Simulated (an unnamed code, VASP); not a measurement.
**C5N: VASP beside the unnamed code**

Contents of INCAR:

```
  PREC = Accurate
  ENCUT = 520
  EDIFF = 1E-6
  ISMEAR = 0
  SIGMA = 0.05
  LREAL = F
  LASPH = T
  NELM = 80
  ALGO = Normal
  ISIF = 2
  LWAVE = F
  LCHARG = T
  LDIPOL = T
  IDIPOL = 3
  DIPOL = 0.5 0.5 0.323
  GGA = PE
  IVDW = 12
  LELF = T
  LVHAR = T
  LVACPOTAV = T
  NBANDS = 37
```

The input KPOINTS:

```
Automatic mesh
0
Gamma
  8 7 1
```

POSCAR

```
C5N
1.0
    3.6473242087      0.0000000000      0.0000000000
   -1.6658829526      3.9310150920      0.0000000000
    0.0000000000      0.0000000000     23.1309581756
C N
10 2
Direct
    0.5001799340      0.3333933113      0.1729284178
    0.4998200660      0.6666066887      0.1729284178
    0.5001799340      0.8333933113      0.2262110668
    0.4998200660      0.1666066887      0.2262110668
    0.5000212336      0.3353169660      0.2794744906
    0.4999787664      0.6646830340      0.2794744906
    0.5001286265      0.8366480411      0.3329734377
    0.4998713735      0.1633519589      0.3329734377
    0.4997623706      0.3544335280      0.3817809063
    0.5002376294      0.6455664720      0.3817809063
    0.4997623706      0.8544335280      0.5201236405
    0.4997623706      0.8544335280      0.5676789554
```

Input for the unnamed code:

```yaml
crystal:
  lattice:
    - [3.6473242087, 0.0, 0.0]
    - [-1.6658829526, 3.931015092, 0.0]
    - [0.0, 0.0, 23.1309581756]
  atoms:
    - { symbol: C, position: [0.500179934, 0.3333933113, 0.1729284178] }
    - { symbol: C, position: [0.499820066, 0.6666066887, 0.1729284178] }
    - { symbol: C, position: [0.500179934, 0.8333933113, 0.2262110668] }
    - { symbol: C, position: [0.499820066, 0.1666066887, 0.2262110668] }
    - { symbol: C, position: [0.5000212336, 0.335316966, 0.2794744906] }
    - { symbol: C, position: [0.4999787664, 0.664683034, 0.2794744906] }
    - { symbol: C, position: [0.5001286265, 0.8366480411, 0.3329734377] }
    - { symbol: C, position: [0.4998713735, 0.1633519589, 0.3329734377] }
    - { symbol: C, position: [0.4997623706, 0.354433528, 0.3817809063] }
    - { symbol: C, position: [0.5002376294, 0.645566472, 0.3817809063] }
    - { symbol: "N", position: [0.4997623706, 0.854433528, 0.5201236405] }
    - { symbol: "N", position: [0.4997623706, 0.854433528, 0.5676789554] }
basis:
  ecutwfc: 420
kpoints:
  mp_grid: { grid: [8, 7, 1] }
hamiltonian:
  xc: pbe
  pseudopotentials: { kind: paw, paw: { folder: soft_1 } }
  dispersion: d3bj
scf:
  occupations: { method: gaussian, width: 0.05 }
output:
  forces: true
  eigenvalues: true
efield:
  axis: 3
  dipole_correction: true
  ramp_width: 0.04
```

Alike in both runs: task single point; functional PBE; dispersion D3(BJ); k mesh 8 × 7 × 1; occupations gaussian, width 0.05 eV; no spin polarisation.

```csv
,VASP,unnamed code
version,VASP 6.6.1,unnamed code
potentials or method,"VASP PAW PBE potentials, release 64 (C, N)","scalar-relativistic, plane waves, PAW"
plane-wave cutoff (eV),520,420
valence electrons in the cell,50,50
```

|  | VASP | unnamed code | unnamed code less VASP |
| --- | --- | --- | --- |
| gap on the k mesh at the Fermi level (eV) | none | none | - |
| rms of the force components (eV/Å) | 1.699 | 1.632 | -0.0669 |
| work function, face that differs most (eV) | 6.54 | 6.54 | +0.005 |

Atom by atom the forces differ by 0.424 eV/Å (rms over components). A gap of «none» marks a metal or a gap that the smearing closes.

Noted on VASP's run: the standard files for N, O and F lose accuracy on very short bonds.

How long it took:

- unnamed code: 22 s of wall time on 1 thread of an Intel Xeon Platinum 8488C (Sapphire Rapids), started by `dft run input.yaml --threads 1 --pin off --max-ram 3072MiB --backend cpu --events-out ev --progress --plain --runs-dir out`.

Each time is that of a single run on a shared host, so it is rough. A run may also have computed things that aren't shown. The unnamed code was a development build. These times show the scale of the cost.
